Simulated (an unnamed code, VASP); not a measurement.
**Si2C3: VASP beside the unnamed code**

```
Si C
1.0
     2.72569    0.00000    0.00000
    -1.36284    2.36052    0.00000
     0.00000    0.00000   21.39698
Si C
4 6
Cartesian
  0.0000 1.5737 1.0698
  0.0000 1.5737 5.3492
  1.3628 0.7868 20.3271
  1.3628 0.7868 16.0477
  0.0000 1.5737 18.1874
  0.0000 1.5737 9.6286
  0.0000 1.5737 13.9080
  1.3628 0.7868 3.2095
  1.3628 0.7868 7.4889
  1.3628 0.7868 11.7683
```

Alike in both runs: task single point; functional PBE; k mesh 6 × 6 × 1; occupations gaussian, width 0.1 eV; no spin polarisation.

|  | VASP | unnamed code |
| --- | --- | --- |
| version | VASP 6.6.1 | unnamed code |
| potentials or method | VASP PAW PBE potentials, release 64 (Si, C) | scalar-relativistic, plane waves, PAW |
| plane-wave cutoff (eV) | 520 | 420 |
| valence electrons in the cell | 40 | 40 |

|  | VASP | unnamed code | unnamed code less VASP |
| --- | --- | --- | --- |
| gap on the k mesh at the Fermi level (eV) | none | none | - |
| pressure (GPa) | -21.0 | -21.0 | -0.01 |
| traceless stress, the component that is largest in VASP (GPa) | -6.29 | -6.30 | -0.009 |
| rms of the force components (eV/Å) | 0.564 | 0.566 | +0.0013 |

Atom by atom the forces differ by 0.001 eV/Å (rms over components). A gap of «none» marks a metal or a gap that the smearing closes. The functional is the same, so the differences come from potentials, cutoffs and numerics.

The k mesh is coarse, so the values compare programs but aren't converged.

Cost of the runs:

- unnamed code: 3.7 s of wall time on 1 thread of an Intel Xeon at 2.7 GHz, started by `dft run input.yaml --threads 1 --pin off --max-ram 2560MiB --backend cpu --events-out ev --progress --plain --runs-dir out`.

Each run was timed once on a shared host, so it is rough. A run may also have computed things that aren't shown. The unnamed code was a development build.
